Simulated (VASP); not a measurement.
A run of VASP 6.6.1:

INCAR

```
  ALGO = Normal
  EDIFF = 1E-6
  ENCUT = 500
  GGA = PE
  GGA_COMPAT = F
  ISIF = 2
  ISMEAR = 0
  LASPH = T
  LCHARG = F
  LREAL = F
  LWAVE = F
  NBANDS = 42
  NELM = 120
  PREC = Accurate
  SIGMA = 0.2
```

Contents of KPOINTS:

```
k-points
0
Gamma
  4 4 2
```

The input POSCAR:

```
Nb3Te2Mo
1.0
    3.9846986200      0.0000000000      0.0000000000
    0.0000000000      3.9846986200      0.0000000000
    0.0000000000      0.0000000000      7.2941327080
Nb Te Mo
3 2 1
Direct
    0.5000000000      0.0000000000      0.6699852925
    0.5000000000      0.5000000000      0.0000000000
    0.0000000000      0.5000000000      0.3300147075
    0.0000000000      0.5000000000      0.7152847555
    0.5000000000      0.0000000000      0.2847152445
    0.0000000000      0.0000000000      0.0000000000
```

Potentials or basis: VASP PAW PBE potentials, release 64 (Nb_sv, Te, Mo_sv).

Launch:

```bash
$ cat potpaw_PBE.64/Nb_sv/POTCAR potpaw_PBE.64/Te/POTCAR potpaw_PBE.64/Mo_sv/POTCAR > POTCAR
$ mpirun -np 1 vasp_std > vasp.out
```

Hardware: 1 thread of Intel Xeon 8481C, on a shared host.

Q: Estimate the wall time of this run.

A: Wall time 72 s on 1 thread of Intel Xeon 8481C, on a shared host, peak memory 0.23 GiB. Counts: scf iterations 15, k points 12.
